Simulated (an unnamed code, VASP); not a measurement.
## BaTiO3: VASP beside the unnamed code

The input INCAR:

```
PREC = Accurate
ENCUT = 520
EDIFF = 1E-6
ISMEAR = -1
SIGMA = 0.03
LREAL = False
LASPH = True
NELM = 100
ALGO = Normal
ISIF = 2
LWAVE = False
LCHARG = False
GGA = PS
NBANDS = 28
```

Contents of KPOINTS:

```
Automatic mesh
0
Gamma
  7 7 7
```

File POSCAR:

```
BaTiO3
1.0
    3.9998000000      0.0199990000      0.0199990000
    0.0199990000      3.9998000000      0.0199990000
    0.0200900000      0.0200900000      4.0180000000
Ba Ti O
1 1 3
Direct
    0.0000000000      0.0000000000      0.0000000000
    0.5000000000      0.5000000000      0.5000000000
    0.5000000000      0.5000000000      0.0000000000
    0.5000000000      0.0000000000      0.5000000000
    0.0000000000      0.5000000000      0.5000000000
```

Input for the unnamed code:

```yaml
crystal:
  lattice:
    - [3.9998, 0.019999, 0.019999]
    - [0.019999, 3.9998, 0.019999]
    - [0.02009, 0.02009, 4.018]
  atoms:
    - { symbol: Ba, position: [0.0, 0.0, 0.0] }
    - { symbol: Ti, position: [0.5, 0.5, 0.5] }
    - { symbol: O, position: [0.5, 0.5, 0.0] }
    - { symbol: O, position: [0.5, 0.0, 0.5] }
    - { symbol: O, position: [0.0, 0.5, 0.5] }
kpoints:
  mp_grid: { grid: [7, 7, 7] }
  band_path:
    path:
      - [0.0, 0.0, 0.0]
      - [0.4950862661, -0.4950862661, 0.0]
      - [-0.4950862661, -0.5049137339, 0.0]
      - [-0.5, -0.5, 0.0]
      - [0.0, 0.0, 0.0]
      - [-0.5, -0.5, -0.5]
      - [-0.4901947894, -0.5098052106, -0.5]
      - [0.4901947894, -0.4901947894, -0.5]
      - [0.0, 0.0, -0.5]
    npoints: 5
scf:
  occupations: { method: fermi_dirac, width: 0.03 }
hamiltonian:
  xc: pbesol
  pseudopotentials: { kind: all_electron, lapw: { basis_error: 0.001 } }
output:
  forces: true
  stress: true
  eigenvalues: true
```

Change from the starting cell: equal xy, yz and zx shear strains of +1 %.

Alike in both runs: task single point; functional PBEsol; k mesh 7 × 7 × 7; occupations fermi-dirac, width 0.03 eV; no spin polarisation.

|  | VASP | unnamed code |
| --- | --- | --- |
| version | VASP 6.6.1 | unnamed code |
| potentials or method | VASP PAW PBE potentials, release 64 (Ba_sv, Ti_sv, O), cutoff 520 eV | all-electron LAPW, scalar-relativistic |

The unnamed code gave:

```
gap on the k mesh at the Fermi level (eV)                     : 1.79
pressure (GPa)                                                : -4.6
traceless stress, the component that is largest in VASP (GPa) : -1.19
```

**Question.** What did VASP give for the same quantities?

**Answer.** gap on the k mesh at the Fermi level (eV): 1.73; pressure (GPa): -2.7; traceless stress, the component that is largest in VASP (GPa): -1.23.

VASP's potentials were made for PBE, not for PBEsol. The unnamed code ran all-electron here, and VASP with PAW potentials.

Neither program's run includes spin-orbit coupling.

Time and hardware:

- unnamed code: 60 s of wall time on 2 threads of an Intel Xeon Platinum 8488C (Sapphire Rapids), started by `dft run input.yaml --threads 2 --pin off --max-ram 8192MiB --backend cpu --events-out ev --progress --plain --runs-dir out`.

Each run was timed once on a host shared with other jobs, which can slow it. A run may also have computed things that aren't shown. The unnamed code was a development build. These times show the scale of the cost.
